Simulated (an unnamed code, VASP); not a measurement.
## Al16Cu: VASP beside the unnamed code

File INCAR:

```
SYSTEM = Al16Cu
PREC = Accurate ; ENCUT = 520
EDIFF = 1E-7 ; ISMEAR = 0
SIGMA = 0.1 ; LREAL = Auto
LASPH = .TRUE. ; NELM = 100
ALGO = Normal ; ISIF = 2
LWAVE = .FALSE. ; LCHARG = .FALSE.
LDIPOL = .TRUE. ; IDIPOL = 3
DIPOL = 0.5 0.5 0.301 ; GGA = PE
IVDW = 12 ; NBANDS = 44
```

File KPOINTS:

```
Automatic mesh
0
G
  5 4 1
  0 0 0
```

POSCAR

```
Al16Cu
1.0
    5.6314608543      0.0000000000      0.0000000000
    0.0000000000      7.9640883162      0.0000000000
    0.0000000000      0.0000000000     21.3288851192
Al Cu
16 1
Direct
    0.2500000000      0.2500000000      0.1875391038
    0.2500000000      0.7500000000      0.1875391038
    0.7500000000      0.2500000000      0.1875391038
    0.7500000000      0.7500000000      0.1875391038
    0.0000000000      0.0000000000      0.2535465489
    0.0000000000      0.5000000000      0.2535465489
    0.5000000000      0.0000000000      0.2535465489
    0.5000000000      0.5000000000      0.2535465489
    0.2500000000      0.2500000000      0.3225569796
    0.2500000000      0.7500000000      0.3225569796
    0.7500000000      0.2500000000      0.3225569796
    0.7500000000      0.7500000000      0.3225569796
    0.0000000000      0.0000000000      0.3858094351
    0.0000000000      0.5000000000      0.3858094351
    0.5000000000      0.0000000000      0.3858094351
    0.5000000000      0.5000000000      0.3858094351
    0.0000000000      0.2500000000      0.5170868078
```

Input for the unnamed code:

```yaml
crystal:
  lattice:
    - [5.6314608543, 0.0, 0.0]
    - [0.0, 7.9640883162, 0.0]
    - [0.0, 0.0, 21.3288851192]
  atoms:
    - { symbol: Al, position: [0.25, 0.25, 0.1875391038] }
    - { symbol: Al, position: [0.25, 0.75, 0.1875391038] }
    - { symbol: Al, position: [0.75, 0.25, 0.1875391038] }
    - { symbol: Al, position: [0.75, 0.75, 0.1875391038] }
    - { symbol: Al, position: [0.0, 0.0, 0.2535465489] }
    - { symbol: Al, position: [0.0, 0.5, 0.2535465489] }
    - { symbol: Al, position: [0.5, 0.0, 0.2535465489] }
    - { symbol: Al, position: [0.5, 0.5, 0.2535465489] }
    - { symbol: Al, position: [0.25, 0.25, 0.3225569796] }
    - { symbol: Al, position: [0.25, 0.75, 0.3225569796] }
    - { symbol: Al, position: [0.75, 0.25, 0.3225569796] }
    - { symbol: Al, position: [0.75, 0.75, 0.3225569796] }
    - { symbol: Al, position: [0.0, 0.0, 0.3858094351] }
    - { symbol: Al, position: [0.0, 0.5, 0.3858094351] }
    - { symbol: Al, position: [0.5, 0.0, 0.3858094351] }
    - { symbol: Al, position: [0.5, 0.5, 0.3858094351] }
    - { symbol: Cu, position: [0.0, 0.25, 0.5170868078] }
basis:
  ecutwfc: 420
kpoints:
  mp_grid: { grid: [5, 4, 1] }
hamiltonian:
  xc: pbe
  pseudopotentials: { kind: paw, paw: { folder: soft_1 } }
  dispersion: d3bj
scf:
  occupations: { method: gaussian, width: 0.1 }
output:
  forces: true
  eigenvalues: true
  write_density: true
  write_potential: true
  elf: true
  volumetric_format: npy
efield:
  axis: 3
  dipole_correction: true
  ramp_width: 0.04
```

Alike in both runs: task single point; functional PBE; dispersion D3(BJ); k mesh 5 × 4 × 1; occupations gaussian, width 0.1 eV; no spin polarisation.

|  | VASP | unnamed code |
| --- | --- | --- |
| version | VASP 6.6.1 | unnamed code |
| potentials or method | VASP PAW PBE potentials, release 64 (Al, Cu) | scalar-relativistic, plane waves, PAW |
| plane-wave cutoff (eV) | 520 | 420 |
| valence electrons in the cell | 59 | 67 |

```csv
,VASP,unnamed code,unnamed code less VASP
gap on the k mesh at the Fermi level (eV),none,none,-
rms of the force components (eV/Å),0.221,0.222,+0.0010
```

Atom by atom the forces differ by 0.002 eV/Å (rms over components). A gap of «none» marks a metal or a gap that the smearing closes. VASP's potentials hold 59 valence electrons a cell and the unnamed code's 67, so a difference there can come from the potentials and not from the codes. The unnamed code's warnings: xc potential rough in thin density.

Run times:

|  | VASP | unnamed code |
| --- | --- | --- |
| wall time | not given | 62 s |
| run on | 1 core | 1 thread |
| processor | AMD EPYC 9R45 (Zen 5) | Arm Neoverse V2 |
| launch command | `mpirun -np 1 vasp_std > vasp.out` | `dft run input.yaml --threads 1 --pin off --max-ram 3072MiB --backend cpu --events-out ev --progress --plain --runs-dir out` |

Each time is that of a single run on a host shared with other jobs, which can slow it. A run may also have computed things that aren't shown. The unnamed code was a development build.
